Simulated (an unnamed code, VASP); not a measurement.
Two plane-wave programs on FeNi3

```
Fe Ni
1.0
     3.40188    0.00000    0.00000
     0.00000    3.40188    0.00000
     0.00000    0.00000    3.40188
Fe Ni
1 3
Direct
  0.00000 0.00000 0.00000
  0.00000 0.50000 0.50000
  0.50000 0.00000 0.50000
  0.50000 0.50000 0.00000
```

Alike in both runs: task single point; functional LDA; k mesh 12 × 12 × 12; occupations gaussian, width 0.05 eV; collinear spin.

|  | VASP | unnamed code |
| --- | --- | --- |
| version | VASP 6.6.1 | unnamed code |
| potentials or method | VASP PAW LDA potentials, release 64 (Fe, Ni) | scalar-relativistic, plane waves, PAW |
| plane-wave cutoff (eV) | 520 | 420 |
| valence electrons in the cell | 38 | 70 |

```tsv
	VASP	unnamed code	unnamed code less VASP
gap on the k mesh at the Fermi level (eV)	none	none	-
pressure (GPa)	10.6	11.2	+0.60
net moment per atom (μB)	1.12	1.15	+0.035
size of the moment on the site where the two differ most (μB)	0.59	0.66	+0.072
```

LDA's correlation is that of Perdew and Zunger in VASP and of Perdew and Wang (1992) in the unnamed code. Site moments also hang on the region over which each program counts them. A gap of «none» marks a metal or a gap that the smearing closes. VASP's potentials hold 38 valence electrons a cell and the unnamed code's 70, so a difference there can come from the potentials and not from the codes.

Run times:

|  | VASP | unnamed code |
| --- | --- | --- |
| wall time | not given | 5.1 s |
| run on | 1 core | 2 threads |
| processor | AMD EPYC 9R45 (Zen 5) | AMD EPYC 9R45 (Zen 5) |
| launch command | `mpirun -np 1 vasp_std > vasp.out` | `dft run input.yaml --threads 2 --pin off --max-ram 5120MiB --backend cpu --events-out ev --progress --plain --runs-dir out` |

Each time is that of a single run on a shared host, so it is rough. A run may also have computed things that aren't shown. The unnamed code was a development build.
